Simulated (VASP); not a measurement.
Here is a VASP 6.6.1 calculation.

POSCAR

```
TiO
1.0
    2.7888530866      0.0000000000      0.0000000000
   -1.3944265433      2.4152176204      0.0000000000
    0.0000000000      0.0000000000      2.7938672528
Ti O
1 1
Direct
    0.6666666667      0.3333333333      0.0000000000
    0.0000000000      0.0000000000      0.5000000000
```

File INCAR.step1:

```
SYSTEM = TiO
  PREC = Accurate
  ENCUT = 660
  ISMEAR = 0
  SIGMA = 0.1
  LREAL = .FALSE.
  LASPH = .TRUE.
  NELM = 120
  NBANDS = 16
  GGA = PE
  ALGO = Normal
  EDIFF = 1E-5
  LWAVE = .TRUE.
  LCHARG = .FALSE.
  GGA_COMPAT = .FALSE.
```

Contents of INCAR.step2:

```
SYSTEM = TiO
  PREC = Accurate
  ENCUT = 660
  EDIFF = 1E-6
  ISMEAR = 0
  SIGMA = 0.1
  LREAL = .FALSE.
  LASPH = .TRUE.
  NELM = 120
  ALGO = Normal
  ISIF = 2
  LWAVE = .FALSE.
  LCHARG = .TRUE.
  METAGGA = R2SCAN
  LMIXTAU = .TRUE.
  LELF = .TRUE.
  LVHAR = .TRUE.
  NBANDS = 16
  ISTART = 1
  GGA_COMPAT = .FALSE.
```

Contents of KPOINTS:

```
regular mesh
0
G
  18 18 14
  0 0 0
```

Potentials or basis: VASP PAW PBE potentials, release 64 (Ti_sv, O).

Launch:

```bash
$ cat potpaw_PBE.64/Ti_sv/POTCAR potpaw_PBE.64/O/POTCAR > POTCAR
$ cp INCAR.step1 INCAR
$ mpirun -np 1 vasp_std > vasp.out
$ cp INCAR.step2 INCAR
$ mpirun -np 1 vasp_std > vasp.out
```

Question: Predict the pressure.

Answer: 6.9 GPa.

Question: What does it give for the band gap on the k mesh?

Answer: Zero (bands 9 and 10 overlap by 0.03 eV).

Stress tensor (GPa, compression positive):
```
5.93 0.00 0.00
0.00 5.93 0.00
0.00 0.00 8.77
```

Caveat: the cell stands under pressure; the PAW data sets were made with another functional, which shifts forces and pressure a little; semilocal functionals often make such compounds metallic where correlation or magnetic order opens a gap, which also shifts bond lengths.

The r2SCAN single point behind this (2 atoms in its input) took 4.8 min of wall time on one MPI rank of Intel Xeon 8481C. The host was shared with other jobs, which can slow a run.
